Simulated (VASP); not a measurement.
Wanted: the native input for a VASP 6.6.1 run.

| Item | Value |
| --- | --- |
| Task | single point |
| Functional | PBE |
| Potentials or basis | VASP PAW PBE potentials, release 64 (B, F) |
| Cutoff | 520 eV |
| k mesh | 6 × 6 × 6 |
| Occupations | gaussian, width 0.1 eV |
| Spin | collinear spin |
| Starting moments | [0.0, 0.0, 0.0, 1.0, 1.0] μB |
| Dipole correction | no |
| Further INCAR settings | ALGO = Normal; EDIFF = 1e-06; NBANDS = 24 |

The structure of B3F2 lies in POSCAR:

```
B3F2
1.0
    3.7021922600      0.0000000000      0.0000000000
    0.0000000000      3.7021922600      0.0000000000
    0.0000000000      0.0000000000      3.7021922600
B F
3 2
Direct
    0.0000000000      0.5000000000      0.5000000000
    0.5000000000      0.0000000000      0.5000000000
    0.5000000000      0.5000000000      0.0000000000
    0.0000000000      0.0000000000      0.0000000000
    0.5000000000      0.5000000000      0.5000000000
```

The cell was generated, and may not be a known phase.

These files were run (other wordings do the same):

INCAR

```
SYSTEM = B3F2
  PREC = Accurate
  ENCUT = 520
  EDIFF = 1E-6
  ISMEAR = 0
  SIGMA = 0.1
  LREAL = .False.
  LASPH = .True.
  NELM = 150
  ALGO = Normal
  ISIF = 2
  LWAVE = .False.
  LCHARG = .False.
  ISPIN = 2
  MAGMOM = 0 0 0 1 1
  LORBIT = 11
  GGA = PE
  NBANDS = 24
```

KPOINTS

```
regular mesh
0
Gamma
  6 6 6
  0 0 0
```

Potentials or basis: VASP PAW PBE potentials, release 64 (B, F).

The run is started by

```console
$ cat potpaw_PBE.64/B/POTCAR potpaw_PBE.64/F/POTCAR > POTCAR
$ mpirun -np 1 vasp_std > vasp.out
```

Results of the run:

- Pressure: 28.2 GPa
- Net moment: 0.00 μB per cell
- Valence electrons inside the program's atomic spheres: B 1.39; F 5.95, 6.12

Caveat: the cell stands under pressure.

It took 24 s on 1 thread of Intel Xeon 8481C, with other jobs on the host, peak memory 0.18 GiB.
